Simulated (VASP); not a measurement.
Wanted: the native input for a VASP 6.6.1 run.

```
Task                   : relaxation of volume and atoms at fixed shape
Functional             : PBEsol
Potentials or basis    : VASP PAW PBE potentials, release 64 (Cs_sv, Br)
Cutoff                 : 500 eV
k mesh                 : 3 × 3 × 3
Occupations            : fermi-dirac, width 0.02 eV
Spin                   : no spin polarisation
Dipole correction      : no
Further INCAR settings : ALGO = Normal; EDIFF = 1e-07; IBRION = 2; EDIFFG = -0.01; NSW = 80; ISIF = 8
```

The structure of CsBr lies in POSCAR:

```
CsBr
1.0
    4.2860000000      0.0000000000      0.0000000000
    0.0000000000      4.2860000000      0.0000000000
    0.0000000000      0.0000000000      4.2860000000
Cs Br
1 1
Direct
    0.0000000000      0.0000000000      0.0000000000
    0.5000000000      0.5000000000      0.5000000000
```

The input as run:

INCAR

```
PREC = Accurate ; ENCUT = 500
EDIFF = 1E-7 ; ISMEAR = -1
SIGMA = 0.02 ; LREAL = False
LASPH = True ; NELM = 120
ALGO = Normal ; ISIF = 8
LWAVE = False ; LCHARG = False
GGA = PS ; IBRION = 2
NSW = 80 ; EDIFFG = -0.01
GGA_COMPAT = False ; NELMIN = 4
```

KPOINTS

```
regular mesh
0
Gamma
  3 3 3
```

Potentials or basis: VASP PAW PBE potentials, release 64 (Cs_sv, Br).

The run is started by

```sh
$ cat potpaw_PBE.64/Cs_sv/POTCAR potpaw_PBE.64/Br/POTCAR > POTCAR
$ mpirun -np 1 vasp_std > vasp.out
```

Results of the run:

```
Relaxed volume                         : 38.55 Å³/atom
Relaxed cell                           : a = 4.256 Å, b = 4.256 Å, c = 4.256 Å, α = 90.00°, β = 90.00°, γ = 90.00°
Space group after relaxing (to 0.05 Å) : Pm-3m (No. 221)
Energy gained by relaxing              : 0.9 meV/atom
Ionic steps                            : 3
Pressure after relaxing                : 0.0 GPa
Band gap on the k mesh                 : 4.39 eV, direct
```

Caveat: the k points lie up to 0.49 Å⁻¹ apart in the final cell; the PAW data sets were made with another functional, which shifts forces and pressure a little; spin-orbit coupling is left out, which moves the levels of the heavy elements.

Wall time 8.9 s on 1 thread of Intel(R) Xeon(R) 6975P-C (Granite Rapids) (shared host), peak memory 0.17 GiB.
